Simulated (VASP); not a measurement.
Write the native input for VASP 6.6.1 that does the following.

- Task: single point
- Functional: PBE
- Potentials or basis: VASP PAW PBE potentials, release 64 (Y_sv, N)
- Cutoff: 600 eV
- k mesh: 9 × 9 × 9
- Occupations: gaussian, width 0.023 eV
- Spin: no spin polarisation
- Dipole correction: no
- Further INCAR settings: ALGO = Normal; EDIFF = 1e-06; NBANDS = 15

The structure of YN lies in POSCAR:

```
YN
1.0
    0.0000000000      2.4385000000      2.4385000000
    2.4385000000      0.0000000000      2.4385000000
    2.4385000000      2.4385000000      0.0000000000
Y N
1 1
Direct
    0.0000000000      0.0000000000      0.0000000000
    0.5000000000      0.5000000000      0.5000000000
```

These files were run (other wordings do the same):

INCAR

```
SYSTEM = YN
PREC = Accurate
ENCUT = 600
EDIFF = 1E-6
ISMEAR = 0
SIGMA = 0.023
LREAL = .False.
LASPH = .True.
NELM = 120
ALGO = Normal
ISIF = 2
LWAVE = .False.
LCHARG = .False.
GGA = PE
NBANDS = 15
GGA_COMPAT = .False.
```

KPOINTS

```
regular mesh
0
Gamma
  9 9 9
  0 0 0
```

Potentials or basis: VASP PAW PBE potentials, release 64 (Y_sv, N).

Run with:

```sh
$ cat potpaw_PBE.64/Y_sv/POTCAR potpaw_PBE.64/N/POTCAR > POTCAR
$ mpirun -np 1 vasp_std > vasp.out
```

It gave:

```json
{
 "Pressure": "2.7 GPa",
 "Band gap on the k mesh": "0.23 eV, indirect (least direct gap 0.64 eV)"
}
```

Wall time 11 s on 1 thread of Intel(R) Xeon(R) 6975P-C (Granite Rapids) (shared host), peak memory 0.18 GiB.
